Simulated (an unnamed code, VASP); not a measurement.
# Two plane-wave programs on WSe2

```
CELL_PARAMETERS angstrom
1.66045 0.95866 7.60554
-1.66045 0.95866 7.60554
0.00000 -1.91732 7.60554
ATOMIC_POSITIONS crystal
W 0.66678 0.66678 0.66678
Se 0.40699 0.40699 0.40699
Se 0.25990 0.25990 0.25990
```

Alike in both runs: functional PBE; k mesh 12 × 12 × 12; occupations gaussian, width 0.02 eV; no spin polarisation.

The unnamed code relaxed the structure, and its values are those at the end. VASP's run is a single point on that final structure, the one shown.

|  | VASP | unnamed code |
| --- | --- | --- |
| version | VASP 6.6.1 | unnamed code |
| potentials or method | VASP PAW PBE potentials, release 64 (W_sv, Se), cutoff 520 eV | scalar-relativistic, plane waves, PAW |
| valence electrons in the cell | 26 | 46 |

The unnamed code gave:

```
gap on the k mesh at the Fermi level (eV) : 1.50
least direct gap on the mesh (eV)         : 1.55
pressure (GPa)                            : 0.0
rms of the force components (eV/Å)        : 0.000
```

Task: Which values does VASP return?

Result: gap on the k mesh at the Fermi level (eV): 1.50; least direct gap on the mesh (eV): 1.55; pressure (GPa): 0.3; rms of the force components (eV/Å): 0.021.

VASP's potentials hold 26 valence electrons a cell and the unnamed code's 46, so a difference there can come from the potentials and not from the codes.

Spin-orbit coupling is off throughout.

How long it took:

|  | unnamed code | VASP |
| --- | --- | --- |
| wall time | 137 s | not given |
| run on | 1 thread | 1 core |
| processor | Intel Xeon Platinum 8488C (Sapphire Rapids) | AMD EPYC 7R43 (Zen 3) |
| launch command | `dft run input.yaml --threads 1 --pin off --max-ram 2560MiB --backend cpu --events-out ev --progress --plain --runs-dir out` | `mpirun -np 1 vasp_std > vasp.out` |

Each time is that of a single run on a host shared with other jobs, which can slow it. The unnamed code's time covers its whole relaxation, of 6 steps. The unnamed code was a development build. These times show the scale of the cost.
